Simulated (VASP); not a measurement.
# Zn (P6_3/mmc) in VASP: further runs

Zn is run at these levels: PBEsol; tasks: single point.

Everything below comes from runs of VASP 6.6.1. Logs are shortened: lines on timing, memory, paths and dates and some standing lists are left out, and cuts for length are marked.

## (1) The cell of the first run

Symmetry: P6_3/mmc, No. 194, hexagonal system. The conventional cell has a = 2.590 Å, b = 2.590 Å, c = 4.486 Å, α = 90.00°, β = 90.00°, γ = 120.00°. Zn (site symmetry -6m2) has 12 Zn at 2.59 to 2.70 Å within 3.4 Å.

## (2) Single point, PBEsol

The input, INCAR:

```
SYSTEM = Zn
ALGO = Normal
EDIFF = 1E-7
ENCUT = 520
GGA = PS
ISIF = 2
ISMEAR = 1
LASPH = .True.
LCHARG = .True.
LELF = .True.
LREAL = .False.
LVHAR = .True.
LWAVE = .False.
NBANDS = 19
NELM = 80
PREC = Accurate
SIGMA = 0.1
```

The input, KPOINTS:

```
k-points
0
Gamma
  14 14 7
  0 0 0
```

The input, POSCAR:

```
Zn
1.0
    2.5898438703      0.0000000000      0.0000000000
   -1.2949219351      2.2428705835      0.0000000000
    0.0000000000      0.0000000000      4.4863509403
Zn
2
Direct
    0.3333333333      0.6666666667      0.2500000000
    0.6666666667      0.3333333333      0.7500000000
```

Potentials or basis: VASP PAW PBE potentials, release 64 (Zn).

The run is started by

```sh
> cat potpaw_PBE.64/Zn/POTCAR > POTCAR
> mpirun -np 1 vasp_std > vasp.out
```

OUTCAR:

```text
SYSTEM = Zn
   EDIFF = 1E-7
   ENCUT = 520
   GGA = PS
   ISIF = 2
   ISMEAR = 1
   LASPH = .True.
   LREAL = .False.
   NELM = 80
   PREC = Accurate

 ion  position               nearest neighbor table
   1  0.333  0.667  0.250-   2 2.70   2 2.70   2 2.70   2 2.70   2 2.70   2 2.70
   2  0.667  0.333  0.750-   1 2.70   1 2.70   1 2.70   1 2.70   1 2.70   1 2.70

  LATTYP: Found a hexagonal cell.
 ALAT       =     2.5898438703
 C/A-ratio  =     1.7322862555

  Lattice vectors:

 A1 = (   2.5898438703,   0.0000000000,   0.0000000000)
 A2 = (  -1.2949219351,   2.2428705835,   0.0000000000)
 A3 = (   0.0000000000,   0.0000000000,   4.4863509403)

Analysis of symmetry for initial positions (statically):
=====================================================================
 Subroutine PRICEL returns:
 Original cell was already a primitive cell.

 Routine SETGRP: Setting up the symmetry group for a
 hexagonal supercell.

 Subroutine GETGRP returns: Found 24 space group operations
 (whereof 12 operations were pure point group operations)
 out of a pool of 24 trial point group operations.

The static configuration has the point symmetry D_3d.
 The point group associated with its full space group is D_6h.

Analysis of symmetry for dynamics (positions and initial velocities):
=====================================================================
 Subroutine PRICEL returns:
 Original cell was already a primitive cell.

 Routine SETGRP: Setting up the symmetry group for a
 hexagonal supercell.

 Subroutine GETGRP returns: Found 24 space group operations
 (whereof 12 operations were pure point group operations)
 out of a pool of 24 trial point group operations.

The dynamic configuration has the point symmetry D_3d.
 The point group associated with its full space group is D_6h.

 Subroutine INISYM returns: Found 24 space group operations
 (whereof 12 operations are pure point group operations),
 and found     1 'primitive' translations

----------------------------------------------------------------------------------------

                                     Primitive cell

  volume of cell :      26.0598

  direct lattice vectors                    reciprocal lattice vectors
     2.589843870  0.000000000  0.000000000     0.386123662  0.222928600  0.000000000
    -1.294921935  2.242870583  0.000000000     0.000000000  0.445857201  0.000000000
     0.000000000  0.000000000  4.486350940     0.000000000  0.000000000  0.222898300

  length of vectors
     2.589843870  2.589843870  4.486350940     0.445857201  0.445857201  0.222898300

  position of ions in fractional coordinates (direct lattice)
     0.333333333  0.666666667  0.250000000
     0.666666667  0.333333333  0.750000000

  ion indices of the primitive-cell ions
   primitive index   ion index
                 1           1
                 2           2

----------------------------------------------------------------------------------------

 KPOINTS: k-points

Automatic generation of k-mesh.
 Grid dimensions read from file:
 generate k-points for:   14   14    7

 Generating k-lattice:

  Cartesian coordinates                     Fractional coordinates (reciprocal lattice)
     0.027580262  0.015923471  0.000000000     0.071428571  0.000000000  0.000000000
     0.000000000  0.031846943  0.000000000     0.000000000  0.071428571  0.000000000
     0.000000000  0.000000000  0.031842614     0.000000000  0.000000000  0.142857143

  Length of vectors
     0.031846943  0.031846943  0.031842614

  Shift w.r.t. Gamma in fractional coordinates (k-lattice)
     0.000000000  0.000000000  0.000000000

 Subroutine IBZKPT returns following result:
 ===========================================

 Found     96 irreducible k-points:

 Following reciprocal coordinates:
            Coordinates               Weight
  0.000000  0.000000  0.000000      1.000000
  0.071429  0.000000  0.000000      6.000000
  0.142857  0.000000  0.000000      6.000000
  0.214286  0.000000  0.000000      6.000000
  0.285714  0.000000  0.000000      6.000000
  0.357143  0.000000  0.000000      6.000000
[... 16 lines left out ...]
  0.285714  0.285714  0.000000      6.000000
  0.357143  0.285714  0.000000      6.000000
 [... further k-points ...]
   k-points           NKPTS =     96   k-points in BZ     NKDIM =     96   number of bands    NBANDS=     19
   number of dos      NEDOS =    301   number of ions     NIONS =      2
   total plane-waves  NPLWV =  14400
   dimension x,y,z NGX =    20 NGY =   20 NGZ =   36
   dimension x,y,z NGXF=    40 NGYF=   40 NGZF=   72
   ions per type =               2
   NGX,Y,Z   is equivalent  to a cutoff of  12.84, 12.84, 13.34 a.u.
   NGXF,Y,Z  is equivalent  to a cutoff of  25.68, 25.68, 26.68 a.u.
 SYSTEM =  Zn
   PREC   = accura    normal or accurate (medium, high low for compatibility)
   ISTART =      0    job   : 0-new  1-cont  2-samecut
   ICHARG =      2    charge: 1-file 2-atom 10-const
   ISPIN  =      1    spin polarized calculation?
   LNONCOLLINEAR =      F non collinear calculations
   LSORBIT =      F    spin-orbit coupling
   LASPH  =      T    aspherical Exc in radial PAW
   ENCUT  =  520.0 eV  38.22 Ry    6.18 a.u.   4.82  4.82  8.34*2*pi/ulx,y,z
   NELM   =     80;   NELMIN=  2; NELMDL= -5     # of ELM steps
   EDIFF  = 0.1E-06   stopping-criterion for ELM
   LREAL  =      F    real-space projection
   EDIFFG = 0.1E-05   stopping-criterion for IOM
   NSW    =      0    number of steps for IOM
   IBRION =     -1    ionic relax: 0-MD 1-quasi-New 2-CG
   NFREE  =      0    steps in history (QN), initial steepest desc. (CG)
   ISIF   =      2    stress and relaxation
   ISYM   =      2    0-nonsym 1-usesym 2-fastsym
   POTIM  = 0.5000    time-step for ionic-motion
   TEBEG  =    0.0;   TEEND  =   0.0 temperature during run
   PSTRESS=    0.0 pullay stress
   NELECT =      24.0000    total number of electrons
   NUPDOWN=      -1.0000    fix difference up-down
   EMIN   =  10.00;   EMAX   =-10.00  energy-range for DOS
   EFERMI =   0.00;   METHOD = LEGACY
   ISMEAR =     1;   SIGMA  =   0.10  broadening in eV -4-tet -1-fermi 0-gaus
   EFERMI_NEDOS =   21; number of points for ismear=-14 and -15
   IALGO  =     38    algorithm
   IMIX   =      4    mixing-type and parameters
     AMIX     =   0.40;   BMIX     =  1.00
     AMIX_MAG =   1.60;   BMIX_MAG =  1.00
  volume/ion in A,a.u.               =      13.03        87.93
  Fermi-wavevector in a.u.,A,eV,Ry     =   1.592777  3.009912 34.517132  2.536938
  Thomas-Fermi vector in A             =   2.691109
   LORBIT       =      0    0 simple, 1 ext, 2 COOP (PROOUT), +10 PAW based schemes
   GGA     = PS    functional components
   LHFCALC =     F    Hartree Fock is set to
   AEXX    =    0.0000 exact exchange contribution
   IVDW    =     0    specifies the selected vdW correction
   LEPSILON=     F    determine dielectric tensor
   LRPA    =     F    only Hartree local field effects (RPA)
 non-spin polarized calculation
 Methfessel and Paxton  Order N= 1 SIGMA  =   0.10
  energy-cutoff  :      520.00
  volume of cell :       26.06
 maximum number of plane-waves:       713
 NGX is ok and might be reduce to    20

 number of electron      24.0000025 magnetization

 Free energy of the ion-electron system (eV)
  ---------------------------------------------------
  ext. energy  EPLUGINS =         0.00000000
  ---------------------------------------------------
  free energy    TOTEN  =        -3.11803396 eV

  energy without entropy =       -3.11808826  energy(sigma->0) =       -3.11805206

 E-fermi :   4.2393     XC(G=0): -12.5491

 val. band max:        4.2109913095   @ k =   0.2857   0.0714   0.0000
 cond. band min:       4.2475029042   @ k =   0.1429   0.0000   0.1429
 fundamental gap:      0.0365115947
 Fermi energy:         4.2392874469

 k-point     1 :       0.0000    0.0000    0.0000
  band No.  band energies     occupation
      1      -7.5928      2.00000
      2      -5.1024      2.00000
      3      -4.1250      2.00000
      4      -3.9469      2.00000
      5      -3.9469      2.00000
      6      -3.8530      2.00000
[... 11 lines left out ...]
     18      23.9039      0.00000
     19      23.9039      0.00000

 k-point     2 :       0.0714    0.0000    0.0000
  band No.  band energies     occupation
      1      -7.4334      2.00000
      2      -5.0328      2.00000
      3      -4.1233      2.00000
      4      -3.9502      2.00000
      5      -3.9048      2.00000
      6      -3.8706      2.00000
[... 11 lines left out ...]
     18      25.3072      0.00000
     19      25.4216      0.00000

 k-point     3 :       0.1429    0.0000    0.0000
  band No.  band energies     occupation
      1      -6.9655      2.00000
      2      -4.8552      2.00000
      3      -4.1463      2.00000
      4      -3.9576      2.00000
      5      -3.8657      2.00000
      6      -3.7848      2.00000
[... 11 lines left out ...]
     18      23.0370      0.00000
     19      23.4886      0.00000

 k-point     4 :       0.2143    0.0000    0.0000
  band No.  band energies     occupation
      1      -6.2352      2.00000
      2      -4.6842      2.00000
      3      -4.1514      2.00000
      4      -4.0395      2.00000
      5      -4.0051      2.00000
      6      -3.7143      2.00000
[... 11 lines left out ...]
     18      20.5931      0.00000
     19      23.6979      0.00000

 k-point     5 :       0.2857    0.0000    0.0000
  band No.  band energies     occupation
      1      -5.4171      2.00000
      2      -4.6715      2.00000
      3      -4.3047      2.00000
      4      -4.0001      2.00000
      5      -3.9927      2.00000
      6      -3.7732      2.00000
[... 11 lines left out ...]
     18      19.8085      0.00000
     19      23.1839      0.00000
[... 334 lines left out ...]
      2      -4.4996      2.00000
      3      -4.4283      2.00000
      4      -4.0467      2.00000
      5      -4.0239      2.00000
      6      -3.8284      2.00000
[... 11 lines left out ...]
     18      15.4475      0.00000
     19      16.1321      0.00000

 k-point    22 :       0.3571    0.2143    0.0000
  band No.  band energies     occupation
      1      -4.5669      2.00000
      2      -4.5346      2.00000
      3      -4.4382      2.00000
      4      -4.0023      2.00000
      5      -3.9147      2.00000
      6      -3.9080      2.00000
[... 11 lines left out ...]
     18      15.1095      0.00000
     19      15.7926      0.00000

 k-point    23 :       0.2857    0.2857    0.0000
  band No.  band energies     occupation
      1      -4.5416      2.00000
      2      -4.4078      2.00000
      3      -4.3339      2.00000
      4      -4.0757      2.00000
      5      -4.0325      2.00000
      6      -3.9099      2.00000
[... 11 lines left out ...]
     18      13.1956      0.00000
     19      14.3995      0.00000

 k-point    24 :       0.3571    0.2857    0.0000
  band No.  band energies     occupation
      1      -4.5433      2.00000
      2      -4.3622      2.00000
      3      -4.3277      2.00000
      4      -4.0822      2.00000
      5      -4.0082      2.00000
      6      -3.9683      2.00000
[... 11 lines left out ...]
     18      12.8102      0.00000
     19      13.9437      0.00000

 [... further k-points ...]
[... 5 lines left out ...]
  --------------------------------------------------------------------------------------
  -------------------------------------------------------------------------------------
  Total        1.4130736      1.4130736      1.3890337      0.0000000      0.0000000      0.0000000
  in kB       86.8769003     86.8769003     85.3989105      0.0000000      0.0000000      0.0000000
  external PRESSURE =      86.3842371 kB  Pullay stress =       0.0000000 kB

 VOLUME and BASIS-vectors are now :
 -----------------------------------------------------------------------------
  energy-cutoff  :      520.00
  volume of cell :       26.06
      direct lattice vectors                 reciprocal lattice vectors
     2.589843870  0.000000000  0.000000000     0.386123662  0.222928600  0.000000000
    -1.294921935  2.242870583  0.000000000     0.000000000  0.445857201  0.000000000
     0.000000000  0.000000000  4.486350940     0.000000000  0.000000000  0.222898300

 POSITION                                       TOTAL-FORCE (eV/Angst)
 -----------------------------------------------------------------------------------
     -0.00000      1.49525      1.12159        -0.000000     -0.000000      0.000000
      1.29492      0.74762      3.36476         0.000000      0.000000      0.000000
 -----------------------------------------------------------------------------------
    total drift:                               -0.000000      0.000000      0.000000

  FREE ENERGIE OF THE ION-ELECTRON SYSTEM (eV)
  ---------------------------------------------------
  free  energy   TOTEN  =        -3.1180339568 eV

  energy  without entropy=       -3.1180882647  energy(sigma->0) =       -3.11805206
```

It took 38 s on 1 thread of Intel Xeon Platinum 8259CL at 2.50GHz (Skylake/Cascade Lake), shared host; peak memory 0.16 GiB.

Results:

* Free energy: -3.1180 eV
* Pressure: 8.6 GPa
* Band gap on the k mesh: zero (bands 12 and 13 overlap by 3.38 eV)

Levels at points of the mesh, in eV from the Fermi level:
```
           k point  band 10  band 11  band 12  band 13  band 14  band 15
(0.00, 0.00, 0.00)    -7.42    -7.42    -4.19    -2.10    17.66    17.86
(0.50, 0.00, 0.00)    -7.24    -3.71    -2.71     3.43     3.64     5.42
```

Caveat: the cell stands under pressure; the PAW data sets were made with another functional, which shifts forces and pressure a little.

(Part 1 of 2 ends here.)

The gap in the log of VASP goes by the Fermi energy; the results here count the filled bands.